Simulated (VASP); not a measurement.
Write the native input for VASP 6.6.1 that does the following.

```
Task                   : relaxation of cell and atoms
Functional             : LDA
Potentials or basis    : VASP PAW LDA potentials, release 64 (Zn, Bi_d)
Cutoff                 : 500 eV
k mesh                 : 7 × 7 × 7
Occupations            : fermi-dirac, width 0.05 eV
Spin                   : no spin polarisation
Dipole correction      : no
Further INCAR settings : ALGO = Normal; EDIFF = 1e-07; IBRION = 2; EDIFFG = -0.02; NSW = 80; ISIF = 3
```

The structure of ZnBi lies in POSCAR:

```
ZnBi
1.0
    0.0000000000      3.0150000000      3.0150000000
    3.0150000000      0.0000000000      3.0150000000
    3.0150000000      3.0150000000      0.0000000000
Zn Bi
1 1
Direct
    0.0000000000      0.0000000000      0.0000000000
    0.5000000000      0.5000000000      0.5000000000
```

One way to write it, as run:

INCAR

```
  PREC = Accurate
  ENCUT = 500
  EDIFF = 1E-7
  ISMEAR = -1
  SIGMA = 0.05
  LREAL = F
  LASPH = T
  NELM = 120
  ALGO = Normal
  ISIF = 3
  LWAVE = F
  LCHARG = F
  IBRION = 2
  NSW = 80
  EDIFFG = -0.02
  GGA_COMPAT = F
  NELMIN = 4
```

KPOINTS

```
regular mesh
0
Gamma
  7 7 7
```

Potentials or basis: VASP PAW LDA potentials, release 64 (Zn, Bi_d).

Command:

```bash
$ cat potpaw_LDA.64/Zn/POTCAR potpaw_LDA.64/Bi_d/POTCAR > POTCAR
$ mpirun -np 1 vasp_std > vasp.out
```

It gave:

| Property | Result |
| --- | --- |
| Relaxed volume | 23.12 Å³/atom |
| Relaxed cell | a = 4.029 Å, b = 4.029 Å, c = 4.029 Å, α = 60.00°, β = 60.00°, γ = 60.00° |
| Space group after relaxing (to 0.1 Å) | Fm-3m (No. 225) |
| Energy gained by relaxing | 114.6 meV/atom |
| Ionic steps | 3 |
| Pressure after relaxing | 0.1 GPa |
| Band gap on the k mesh | zero (an odd number of electrons rules out a gap without spin polarisation) |

Caveat: the volume moved by over 15 % at a fixed basis, so the end points are rough; spin-orbit coupling is left out, which moves the levels of the heavy elements.

Wall time 35 s on 1 thread of Intel(R) Xeon(R) Processor (Emerald Rapids), on a shared host, peak memory 0.17 GiB.
